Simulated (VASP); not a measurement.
# Sn (Im-3m) in VASP: a series of runs

Runs on Sn. Level: LDA. Tasks: single point.

Everything below comes from runs of VASP 6.6.1. Logs are shortened: lines on timing, memory, paths and dates and some standing lists are left out, and cuts for length are marked.

### Step 1. The cell of the first run

Symmetry: Im-3m, No. 229, cubic system. The conventional cell has a = 3.789 Å, b = 3.789 Å, c = 3.789 Å, α = 90.00°, β = 90.00°, γ = 90.00°. Within 4.3 Å of Sn (site symmetry m-3m) lie 14 Sn at 3.28 to 3.79 Å.

This isn't the form of Sn at room conditions, which is tetragonal (white tin).

### Step 2. Single point, LDA

INCAR

```
ALGO = Normal ; EDIFF = 1E-6
ENCUT = 500 ; GGA_COMPAT = F
ISIF = 2 ; ISMEAR = 1
LASPH = T ; LCHARG = F
LREAL = F ; LWAVE = F
NBANDS = 13 ; NELM = 120
PREC = Accurate ; SIGMA = 0.5
```

KPOINTS

```
k-points
0
Gamma
  12 12 12
```

POSCAR

```
Sn
1.0
   -1.8946500000      1.8946500000      1.8946500000
    1.8946500000     -1.8946500000      1.8946500000
    1.8946500000      1.8946500000     -1.8946500000
Sn
1
Direct
    0.0000000000      0.0000000000      0.0000000000
```

Potentials or basis: VASP PAW LDA potentials, release 64 (Sn_d).

The run is started by

```sh
> cat potpaw_LDA.64/Sn_d/POTCAR > POTCAR
> mpirun -np 1 vasp_std > vasp.out
```

OUTCAR:

```text
EDIFF = 1E-6
   ENCUT = 500
   ISIF = 2
   ISMEAR = 1
   LASPH = T
   LREAL = F
   NELM = 120
   PREC = Accurate

 ion  position               nearest neighbor table
   1  0.000  0.000  0.000-

  LATTYP: Found a body centered cubic cell.
 ALAT       =     3.7893000000

  Lattice vectors:

 A1 = (  -1.8946500000,   1.8946500000,   1.8946500000)
 A2 = (   1.8946500000,  -1.8946500000,   1.8946500000)
 A3 = (   1.8946500000,   1.8946500000,  -1.8946500000)

Analysis of symmetry for initial positions (statically):
=====================================================================
 Subroutine PRICEL returns:
 Original cell was already a primitive cell.

 Routine SETGRP: Setting up the symmetry group for a
 body centered cubic supercell.

 Subroutine GETGRP returns: Found 48 space group operations
 (whereof 48 operations were pure point group operations)
 out of a pool of 48 trial point group operations.

The static configuration has the point symmetry O_h .

Analysis of symmetry for dynamics (positions and initial velocities):
=====================================================================
 Subroutine PRICEL returns:
 Original cell was already a primitive cell.

 Routine SETGRP: Setting up the symmetry group for a
 body centered cubic supercell.

 Subroutine GETGRP returns: Found 48 space group operations
 (whereof 48 operations were pure point group operations)
 out of a pool of 48 trial point group operations.

The dynamic configuration has the point symmetry O_h .

 Subroutine INISYM returns: Found 48 space group operations
 (whereof 48 operations are pure point group operations),
 and found     1 'primitive' translations

----------------------------------------------------------------------------------------

                                     Primitive cell

  volume of cell :      27.2049

  direct lattice vectors                    reciprocal lattice vectors
    -1.894650000  1.894650000  1.894650000     0.000000000  0.263900984  0.263900984
     1.894650000 -1.894650000  1.894650000     0.263900984  0.000000000  0.263900984
     1.894650000  1.894650000 -1.894650000     0.263900984  0.263900984  0.000000000

  length of vectors
     3.281630063  3.281630063  3.281630063     0.373212351  0.373212351  0.373212351

  position of ions in fractional coordinates (direct lattice)
     0.000000000  0.000000000  0.000000000

  ion indices of the primitive-cell ions
   primitive index   ion index
                 1           1
[... 79 lines left out ...]
   ISYM   =      2    0-nonsym 1-usesym 2-fastsym
   POTIM  = 0.5000    time-step for ionic-motion
   TEBEG  =    0.0;   TEEND  =   0.0 temperature during run
   PSTRESS=    0.0 pullay stress
   NELECT =      14.0000    total number of electrons
   NUPDOWN=      -1.0000    fix difference up-down
   EMIN   =  10.00;   EMAX   =-10.00  energy-range for DOS
   EFERMI =   0.00;   METHOD = LEGACY
   ISMEAR =     1;   SIGMA  =   0.50  broadening in eV -4-tet -1-fermi 0-gaus
   EFERMI_NEDOS =   21; number of points for ismear=-14 and -15
   IALGO  =     38    algorithm
   IMIX   =      4    mixing-type and parameters
     AMIX     =   0.40;   BMIX     =  1.00
     AMIX_MAG =   1.60;   BMIX_MAG =  1.00
  volume/ion in A,a.u.               =      27.20       183.59
  Fermi-wavevector in a.u.,A,eV,Ry     =   1.311903  2.479138 23.416858  1.721090
  Thomas-Fermi vector in A             =   2.442333
   LORBIT       =      0    0 simple, 1 ext, 2 COOP (PROOUT), +10 PAW based schemes
   GGA     = CA    functional components
   LHFCALC =     F    Hartree Fock is set to
   AEXX    =    0.0000 exact exchange contribution
   IVDW    =     0    specifies the selected vdW correction
   LEPSILON=     F    determine dielectric tensor
   LRPA    =     F    only Hartree local field effects (RPA)
 non-spin polarized calculation
 Methfessel and Paxton  Order N= 1 SIGMA  =   0.50
  energy-cutoff  :      500.00
  volume of cell :       27.20
 maximum number of plane-waves:       712
   NGX = 11   NGY = 11   NGZ = 11

 number of electron      13.9999996 magnetization

 Free energy of the ion-electron system (eV)
  ---------------------------------------------------
  ext. energy  EPLUGINS =         0.00000000
  ---------------------------------------------------
  free energy    TOTEN  =        -4.42331649 eV

  energy without entropy =       -4.42206434  energy(sigma->0) =       -4.42289911

 E-fermi :   7.8319     XC(G=0): -10.6009

 val. band max:        7.7941844545   @ k =   0.2500   0.1667   0.1667
 cond. band min:       7.9028931306   @ k =  -0.3333   0.3333   0.2500
 fundamental gap:      0.1087086761
 Fermi energy:         7.8319332740

 k-point     1 :       0.0000    0.0000    0.0000
  band No.  band energies     occupation
      1     -13.6526      2.00000
      2     -13.6526      2.00000
      3     -13.6526      2.00000
      4     -13.5118      2.00000
      5     -13.5118      2.00000
      6      -3.2921      2.00000
      7      15.6246     -0.00000
      8      15.6246     -0.00000
      9      15.6246     -0.00000
     10      20.0141      0.00000
     11      20.0141      0.00000
     12      20.0141      0.00000
     13      20.5956      0.00000
[... 354 lines left out ...]
  band No.  band energies     occupation
      1     -13.6855      2.00000
      2     -13.6225      2.00000
      3     -13.5193      2.00000
      4     -13.5176      2.00000
      5     -13.4513      2.00000
      6       1.5513      2.00000
      7       3.7580      2.00000
      8       9.6221     -0.00001
      9      11.1461     -0.00000
     10      18.1464      0.00000
     11      18.6622      0.00000
     12      23.1623      0.00000
     13      24.0910      0.00000

 [... further k-points ...]

------------------------ aborting loop because EDIFF is reached ----------------------------------------

  FORCE on cell =-STRESS in cart. coord.  units (eV):
  Direction    XX          YY          ZZ          XY          YZ          ZX
  --------------------------------------------------------------------------------------
  -------------------------------------------------------------------------------------
  Total       -0.5870968     -0.5870968     -0.5870968     -0.0000000      0.0000000     -0.0000000
  in kB      -34.5758890    -34.5758890    -34.5758890     -0.0000000      0.0000000     -0.0000000
  external PRESSURE =     -34.5758890 kB  Pullay stress =       0.0000000 kB

 VOLUME and BASIS-vectors are now :
 -----------------------------------------------------------------------------
  energy-cutoff  :      500.00
  volume of cell :       27.20
      direct lattice vectors                 reciprocal lattice vectors
    -1.894650000  1.894650000  1.894650000     0.000000000  0.263900984  0.263900984
     1.894650000 -1.894650000  1.894650000     0.263900984  0.000000000  0.263900984
     1.894650000  1.894650000 -1.894650000     0.263900984  0.263900984  0.000000000

 POSITION                                       TOTAL-FORCE (eV/Angst)
 -----------------------------------------------------------------------------------
      0.00000      0.00000      0.00000         0.000000      0.000000     -0.000000
 -----------------------------------------------------------------------------------
    total drift:                                0.000000      0.000000      0.000000

  FREE ENERGIE OF THE ION-ELECTRON SYSTEM (eV)
  ---------------------------------------------------
  free  energy   TOTEN  =        -4.4233164921 eV

  energy  without entropy=       -4.4220643397  energy(sigma->0) =       -4.42289911
```

OSZICAR:

```text
N       E                     dE             d eps       ncg     rms          rms(c)
DAV:   1     0.797787579501E+02    0.79779E+02   -0.69463E+03  1925   0.157E+03
DAV:   2     0.139658911124E+01   -0.78382E+02   -0.75512E+02  1982   0.338E+02
DAV:   3    -0.431276882776E+01   -0.57094E+01   -0.56833E+01  2245   0.736E+01
DAV:   4    -0.443626987420E+01   -0.12350E+00   -0.12347E+00  2262   0.116E+01
DAV:   5    -0.444033156340E+01   -0.40617E-02   -0.40616E-02  2364   0.210E+00    0.136E+00
DAV:   6    -0.442791305869E+01    0.12419E-01   -0.11851E-02  2382   0.182E+00    0.737E-01
DAV:   7    -0.442356517996E+01    0.43479E-02   -0.69369E-03  2327   0.130E+00    0.989E-02
DAV:   8    -0.442331574149E+01    0.24944E-03   -0.62826E-04  2322   0.435E-01    0.210E-02
DAV:   9    -0.442331642732E+01   -0.68583E-06   -0.11347E-05  2477   0.378E-02    0.152E-02
DAV:  10    -0.442331649213E+01   -0.64808E-07   -0.86082E-07  1636   0.104E-02
   1 F= -.44233165E+01 E0= -.44228991E+01  d E =-.125215E-02
```

Run time: 7.9 s. Hardware: 1 thread of Intel Xeon (Emerald Rapids), shared host; peak memory 0.14 GiB.

What came out:

```yaml
Free_energy: -4.4233 eV
Pressure: -3.5 GPa
Band_gap_on_the_k_mesh: zero (bands 7 and 8 overlap by 10.25 eV)
```

Levels at points of the mesh, in eV from the Fermi level:
| k point | band 4 | band 5 | band 6 | band 7 | band 8 | band 9 | band 10 | band 11 |
| --- | --- | --- | --- | --- | --- | --- | --- | --- |
| (0.00, 0.00, 0.00) | -21.34 | -21.34 | -11.12 | 7.79 | 7.79 | 7.79 | 12.18 | 12.18 |
| (0.50, 0.00, 0.00) | -21.35 | -21.26 | -6.50 | -4.41 | 3.51 | 5.37 | 7.99 | 8.33 |
| (0.50, 0.50, 0.50) | -21.28 | -21.28 | -2.64 | -0.52 | -0.52 | -0.52 | 3.93 | 3.93 |

Caveat: the cell stands under tension; spin-orbit coupling is left out, which moves the levels of the heavy elements.

### Step 3. Single point, LDA

INCAR

```
SYSTEM = Sn
PREC = Accurate
ENCUT = 500
EDIFF = 1E-6
ISMEAR = 1
SIGMA = 0.1
LREAL = .FALSE.
LASPH = .TRUE.
NELM = 120
ALGO = Normal
ISIF = 2
LWAVE = .FALSE.
LCHARG = .TRUE.
LELF = .TRUE.
LVHAR = .TRUE.
NBANDS = 13
GGA_COMPAT = .FALSE.
```

KPOINTS

```
regular mesh
0
G
  12 12 12
  0 0 0
```

POSCAR is that of step 2.

Potentials or basis: VASP PAW LDA potentials, release 64 (Sn_d).

The run is started by

```sh
> cat potpaw_LDA.64/Sn_d/POTCAR > POTCAR
> mpirun -np 1 vasp_std > vasp.out
```

OUTCAR:

```text
SYSTEM = Sn
   PREC = Accurate
   ENCUT = 500
   EDIFF = 1E-6
   ISMEAR = 1
   LREAL = .FALSE.
   LASPH = .TRUE.
   NELM = 120
   ISIF = 2

 ion  position               nearest neighbor table
   1  0.000  0.000  0.000-

  LATTYP: Found a body centered cubic cell.
 ALAT       =     3.7893000000

  Lattice vectors:

 A1 = (  -1.8946500000,   1.8946500000,   1.8946500000)
 A2 = (   1.8946500000,  -1.8946500000,   1.8946500000)
[... 562 lines left out ...]
     12      23.1613      0.00000
     13      24.0904      0.00000

 [... further k-points ...]

------------------------ aborting loop because EDIFF is reached ----------------------------------------

  FORCE on cell =-STRESS in cart. coord.  units (eV):
  Direction    XX          YY          ZZ          XY          YZ          ZX
  --------------------------------------------------------------------------------------
  -------------------------------------------------------------------------------------
  Total       -0.6170349     -0.6170349     -0.6170349      0.0000000     -0.0000000      0.0000000
  in kB      -36.3390288    -36.3390288    -36.3390288      0.0000000     -0.0000000      0.0000000
  external PRESSURE =     -36.3390288 kB  Pullay stress =       0.0000000 kB

 VOLUME and BASIS-vectors are now :
 -----------------------------------------------------------------------------
  energy-cutoff  :      500.00
  volume of cell :       27.20
      direct lattice vectors                 reciprocal lattice vectors
    -1.894650000  1.894650000  1.894650000     0.000000000  0.263900984  0.263900984
     1.894650000 -1.894650000  1.894650000     0.263900984  0.000000000  0.263900984
     1.894650000  1.894650000 -1.894650000     0.263900984  0.263900984  0.000000000

 POSITION                                       TOTAL-FORCE (eV/Angst)
 -----------------------------------------------------------------------------------
      0.00000      0.00000      0.00000        -0.000000      0.000000     -0.000000
 -----------------------------------------------------------------------------------
    total drift:                                0.000000      0.000000     -0.000000

  FREE ENERGIE OF THE ION-ELECTRON SYSTEM (eV)
  ---------------------------------------------------
  free  energy   TOTEN  =        -4.4239136440 eV

  energy  without entropy=       -4.4240768635  energy(sigma->0) =       -4.42396805
```

Wall time 11 s (1 thread of Intel Xeon 8481C, shared host); peak memory 0.14 GiB.

What came out:

```
Free energy            : -4.4239 eV
Pressure               : -3.6 GPa
Band gap on the k mesh : zero (bands 7 and 8 overlap by 10.25 eV)
```

Caveat: the cell stands under tension; spin-orbit coupling is left out, which moves the levels of the heavy elements.

The gap in the log of VASP goes by the Fermi energy; the results here count the filled bands.